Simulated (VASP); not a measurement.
# Be7S (P6/mmm) in VASP: a series of runs

Be7S is run at these levels: PBE; tasks: single point.

All numbers are computed with VASP 6.6.1; they aren't measurements. Logs are shortened: lines on timing, memory, paths and dates and some standing lists are left out, and cuts for length are marked.

**1. The cell of the first run**

The structure is hexagonal, space group P6/mmm (No. 191). The conventional cell has a = 5.735 Å, b = 5.735 Å, c = 4.257 Å, α = 90.00°, β = 90.00°, γ = 120.00°. Within 2.7 Å of Be (site symmetry mm2) lie 5 Be at 2.08 to 2.11 Å. Within 2.8 Å of Be (site symmetry 6/mmm) lie 6 Be at 2.11 Å and 2 S at 2.13 Å. Within 2.8 Å of S (site symmetry 6/mmm) lie 2 Be at 2.13 Å.

The cell was generated, and may not be a known phase.

**2. Single point, PBE**

File INCAR:

```
PREC = Accurate
ENCUT = 600
EDIFF = 1E-6
ISMEAR = 0
SIGMA = 0.2
LREAL = F
LASPH = T
NELM = 120
ALGO = Normal
ISIF = 2
LWAVE = F
LCHARG = F
GGA = PE
NBANDS = 20
GGA_COMPAT = F
```

File KPOINTS:

```
Automatic mesh
0
Gamma
  4 4 4
```

File POSCAR:

```
Be7S
1.0
    5.7347369921     -0.0000000036      0.0000000000
   -2.8673684929      4.9664279209      0.0000000000
    0.0000000000      0.0000000000      4.2565580218
Be S
7 1
Direct
    0.2127128691      0.7872871309      0.0000000000
    0.2127128691      0.4254257383      0.0000000000
    0.5745742617      0.7872871309      0.0000000000
    0.7872871309      0.2127128691      0.0000000000
    0.7872871309      0.5745742617      0.0000000000
    0.4254257383      0.2127128691      0.0000000000
    0.0000000000      0.0000000000      0.0000000000
    0.0000000000      0.0000000000      0.5000000000
```

Potentials or basis: VASP PAW PBE potentials, release 64 (Be, S).

On the command line:

```console
cat potpaw_PBE.64/Be/POTCAR potpaw_PBE.64/S/POTCAR > POTCAR
mpirun -np 1 vasp_std > vasp.out
```

OUTCAR:

```text
PREC = Accurate
   ENCUT = 600
   EDIFF = 1E-6
   ISMEAR = 0
   LREAL = F
   LASPH = T
   NELM = 120
   ISIF = 2
   GGA = PE

 ion  position               nearest neighbor table
   1  0.213  0.787  0.000-   2 2.08   3 2.08   6 2.11   7 2.11   5 2.11
   2  0.213  0.425  0.000-   1 2.08   3 2.08   4 2.11   7 2.11   6 2.11
   3  0.575  0.787  0.000-   2 2.08   1 2.08   4 2.11   7 2.11   5 2.11
   4  0.787  0.213  0.000-   5 2.08   6 2.08   3 2.11   7 2.11   2 2.11
   5  0.787  0.575  0.000-   4 2.08   6 2.08   1 2.11   7 2.11   3 2.11
   6  0.425  0.213  0.000-   5 2.08   4 2.08   1 2.11   7 2.11   2 2.11
   7  0.000  0.000  0.000-   1 2.11   4 2.11   2 2.11   5 2.11   3 2.11   6 2.11   8 2.13   8 2.13

   8  0.000  0.000  0.500-   7 2.13   7 2.13

  LATTYP: Found a hexagonal cell.
 ALAT       =     5.7347369921
 C/A-ratio  =     0.7422411922

  Lattice vectors:

 A1 = (   5.7347369921,  -0.0000000036,   0.0000000000)
 A2 = (  -2.8673684929,   4.9664279209,   0.0000000000)
 A3 = (   0.0000000000,   0.0000000000,   4.2565580218)

Analysis of symmetry for initial positions (statically):
=====================================================================
 Subroutine PRICEL returns:
 Original cell was already a primitive cell.

 Routine SETGRP: Setting up the symmetry group for a
 hexagonal supercell.

 Subroutine GETGRP returns: Found 24 space group operations
 (whereof 24 operations were pure point group operations)
 out of a pool of 24 trial point group operations.

The static configuration has the point symmetry D_6h.

Analysis of symmetry for dynamics (positions and initial velocities):
=====================================================================
 Subroutine PRICEL returns:
 Original cell was already a primitive cell.

 Routine SETGRP: Setting up the symmetry group for a
 hexagonal supercell.

 Subroutine GETGRP returns: Found 24 space group operations
 (whereof 24 operations were pure point group operations)
 out of a pool of 24 trial point group operations.

The dynamic configuration has the point symmetry D_6h.

 Subroutine INISYM returns: Found 24 space group operations
 (whereof 24 operations are pure point group operations),
 and found     1 'primitive' translations

[... 96 lines left out ...]
   NSW    =      0    number of steps for IOM
   IBRION =     -1    ionic relax: 0-MD 1-quasi-New 2-CG
   NFREE  =      0    steps in history (QN), initial steepest desc. (CG)
   ISIF   =      2    stress and relaxation
   ISYM   =      2    0-nonsym 1-usesym 2-fastsym
   POTIM  = 0.5000    time-step for ionic-motion
   TEBEG  =    0.0;   TEEND  =   0.0 temperature during run
   PSTRESS=    0.0 pullay stress
   NELECT =      20.0000    total number of electrons
   NUPDOWN=      -1.0000    fix difference up-down
   EMIN   =  10.00;   EMAX   =-10.00  energy-range for DOS
   EFERMI =   0.00;   METHOD = LEGACY
   ISMEAR =     0;   SIGMA  =   0.20  broadening in eV -4-tet -1-fermi 0-gaus
   EFERMI_NEDOS =   21; number of points for ismear=-14 and -15
   IALGO  =     38    algorithm
   IMIX   =      4    mixing-type and parameters
     AMIX     =   0.40;   BMIX     =  1.00
     AMIX_MAG =   1.60;   BMIX_MAG =  1.00
  volume/ion in A,a.u.               =      15.15       102.26
  Fermi-wavevector in a.u.,A,eV,Ry     =   0.897869  1.696726 10.968581  0.806168
  Thomas-Fermi vector in A             =   2.020507
   LORBIT       =      0    0 simple, 1 ext, 2 COOP (PROOUT), +10 PAW based schemes
   GGA     = PE    functional components
   LHFCALC =     F    Hartree Fock is set to
   AEXX    =    0.0000 exact exchange contribution
   IVDW    =     0    specifies the selected vdW correction
   LEPSILON=     F    determine dielectric tensor
   LRPA    =     F    only Hartree local field effects (RPA)
 non-spin polarized calculation
 Gauss-broadening in eV      SIGMA  =   0.20
  energy-cutoff  :      600.00
  volume of cell :      121.23
 maximum number of plane-waves:      4121
 NGX is ok and might be reduce to    48

 number of electron      20.0000001 magnetization

 Free energy of the ion-electron system (eV)
  ---------------------------------------------------
  ext. energy  EPLUGINS =         0.00000000
  ---------------------------------------------------
  free energy    TOTEN  =       -24.76363751 eV

  energy without entropy =      -24.73093836  energy(sigma->0) =      -24.74728794

 E-fermi :   2.5710     XC(G=0):  -8.3170

 val. band max:        2.4977101375   @ k =   0.5000   0.0000   0.5000
 cond. band min:       2.6069442552   @ k =   0.5000   0.0000   0.0000
 fundamental gap:      0.1092341177
 Fermi energy:         2.5709903611

 k-point     1 :       0.0000    0.0000    0.0000
  band No.  band energies     occupation
      1     -10.9144      2.00000
      2      -3.8458      2.00000
      3      -2.7260      2.00000
      4      -2.3676      2.00000
      5      -2.3676      2.00000
      6      -0.5250      2.00000
[... 265 lines left out ...]
     19       7.8974      0.00000
     20       8.1750      0.00000

------------------------ aborting loop because EDIFF is reached ----------------------------------------

  FORCE on cell =-STRESS in cart. coord.  units (eV):
  Direction    XX          YY          ZZ          XY          YZ          ZX
  --------------------------------------------------------------------------------------
  -------------------------------------------------------------------------------------
  Total        0.4445260      0.4445260      0.0683433      0.0000000     -0.0000000     -0.0000000
  in kB        5.8747787      5.8747787      0.9032137      0.0000000     -0.0000000     -0.0000000
  external PRESSURE =       4.2175903 kB  Pullay stress =       0.0000000 kB

 VOLUME and BASIS-vectors are now :
 -----------------------------------------------------------------------------
  energy-cutoff  :      600.00
  volume of cell :      121.23
      direct lattice vectors                 reciprocal lattice vectors
     5.734736992 -0.000000004  0.000000000     0.174375913  0.100675980  0.000000000
    -2.867368493  4.966427921  0.000000000     0.000000000  0.201351961  0.000000000
     0.000000000  0.000000000  4.256558022     0.000000000  0.000000000  0.234931603

 POSITION                                       TOTAL-FORCE (eV/Angst)
 -----------------------------------------------------------------------------------
     -1.03759      3.91000      0.00000        -0.003342      0.001929      0.000000
      0.00000      2.11285      0.00000        -0.000000     -0.003859     -0.000000
      1.03759      3.91000      0.00000         0.003342      0.001929      0.000000
      3.90496      1.05642      0.00000         0.003342     -0.001929     -0.000000
      2.86737      2.85358      0.00000         0.000000      0.003859      0.000000
      1.82978      1.05642      0.00000        -0.003342     -0.001929     -0.000000
      0.00000      0.00000      0.00000         0.000000      0.000000      0.000000
      0.00000      0.00000      2.12828         0.000000      0.000000      0.000000
 -----------------------------------------------------------------------------------
    total drift:                                0.000000      0.000000     -0.000000

  FREE ENERGIE OF THE ION-ELECTRON SYSTEM (eV)
  ---------------------------------------------------
  free  energy   TOTEN  =       -24.7636375129 eV

  energy  without entropy=      -24.7309383611  energy(sigma->0) =      -24.74728794
```

stdout:

```text
POSCAR found type information on POSCAR BeS
 POSCAR found :  2 types and       8 ions
 scaLAPACK will be used
 LDA part: xc-table for (Slater+PW92), standard interpolation
 POSCAR, INCAR and KPOINTS ok, starting setup
 FFT: planning ... GRIDC
 FFT: planning ... GRID_SOFT
 FFT: planning ... GRID
 WAVECAR not read
 entering main loop
```

It took 40 s on 1 thread of Intel Xeon (Emerald Rapids), shared host; peak memory 0.27 GiB.

Results:

```yaml
Free_energy: -24.7636 eV
Pressure: 0.4 GPa
Largest_force: 0.004 eV/Å
Band_gap_on_the_k_mesh: zero (bands 10 and 11 overlap by 1.96 eV)
```

Forces in eV/Å, atoms in the order of the input:
```
Be  -0.003  0.002  0.000
Be   0.000 -0.004  0.000
Be   0.003  0.002  0.000
Be   0.003 -0.002  0.000
Be   0.000  0.004  0.000
Be  -0.003 -0.002  0.000
Be   0.000  0.000  0.000
S    0.000  0.000  0.000
```

Levels at points of the mesh, in eV from the Fermi level:
| k point | band 8 | band 9 | band 10 | band 11 | band 12 | band 13 |
| --- | --- | --- | --- | --- | --- | --- |
| (0.00, 0.00, 0.00) | -2.84 | -2.69 | 0.27 | 0.27 | 0.94 | 3.63 |
| (0.50, 0.00, 0.00) | -1.88 | 0.04 | 0.33 | 0.55 | 0.55 | 1.78 |
| (0.00, 0.00, 0.50) | -2.77 | -2.77 | -2.36 | -1.63 | 1.02 | 2.57 |
| (0.50, 0.00, 0.50) | -1.89 | -0.95 | -0.07 | 0.06 | 0.90 | 1.05 |

Caveat: the k points lie up to 0.37 Å⁻¹ apart, too coarse for converged energies and pressures of a metal.

**3. Single point, PBE**

This run uses another cell than the first one, of 15.23 Å³/atom.

File INCAR:

```
  PREC = Accurate
  ENCUT = 600
  EDIFF = 1E-6
  ISMEAR = 0
  SIGMA = 0.2
  LREAL = F
  LASPH = T
  NELM = 120
  ALGO = Normal
  ISIF = 2
  LWAVE = F
  LCHARG = F
  GGA = PE
  NBANDS = 20
  GGA_COMPAT = F
```

KPOINTS is that of step 2.

File POSCAR:

```
Be7S
1.0
    5.7468962322     -0.0000000039      0.0000000000
   -2.8734481128      4.9769581320      0.0000000000
    0.0000000000      0.0000000000      4.2603518036
Be S
7 1
Direct
    0.2127271855      0.7872728145      0.5000000000
    0.2127271855      0.4254543710      0.5000000000
    0.5745456290      0.7872728145      0.5000000000
    0.7872728145      0.2127271855      0.5000000000
    0.7872728145      0.5745456290      0.5000000000
    0.4254543710      0.2127271855      0.5000000000
    0.0000000000      0.0000000000      0.5000000000
    0.0000000000      0.0000000000      0.0000000000
```

Potentials or basis: VASP PAW PBE potentials, release 64 (Be, S).

On the command line:

```console
cat potpaw_PBE.64/Be/POTCAR potpaw_PBE.64/S/POTCAR > POTCAR
mpirun -np 1 vasp_std > vasp.out
```

Wall time 47 s (1 thread of Intel Xeon 8481C, shared host); peak memory 0.27 GiB.

Results (log left out):

```
Free energy            : -24.7649 eV
Pressure               : 0.1 GPa
Largest force          : 0.005 eV/Å
Band gap on the k mesh : zero (bands 10 and 11 overlap by 1.95 eV)
```

Forces on the atoms (eV/Å):
```
Be  -0.005  0.003  0.000
Be   0.000 -0.005  0.000
Be   0.005  0.003  0.000
Be   0.005 -0.003  0.000
Be   0.000  0.005  0.000
Be  -0.005 -0.003  0.000
Be   0.000  0.000  0.000
S    0.000  0.000  0.000
```

Stress tensor (GPa, compression positive):
```
0.16 0.00 0.00
0.00 0.16 0.00
0.00 0.00 0.01
```

Levels at points of the mesh, in eV from the Fermi level:
```tsv
k point	band 8	band 9	band 10	band 11	band 12	band 13
(0.00, 0.00, 0.00)	-2.83	-2.69	0.27	0.27	0.94	3.63
(0.50, 0.00, 0.00)	-1.87	0.04	0.33	0.55	0.56	1.77
(0.00, 0.00, 0.50)	-2.76	-2.76	-2.36	-1.62	1.02	2.56
(0.50, 0.00, 0.50)	-1.88	-0.95	-0.07	0.05	0.89	1.04
```

Caveat: the k points lie up to 0.37 Å⁻¹ apart, too coarse for converged energies and pressures of a metal.

(Part 1 of 2 ends here.)

The gap in the log of VASP goes by the Fermi energy; the results here count the filled bands.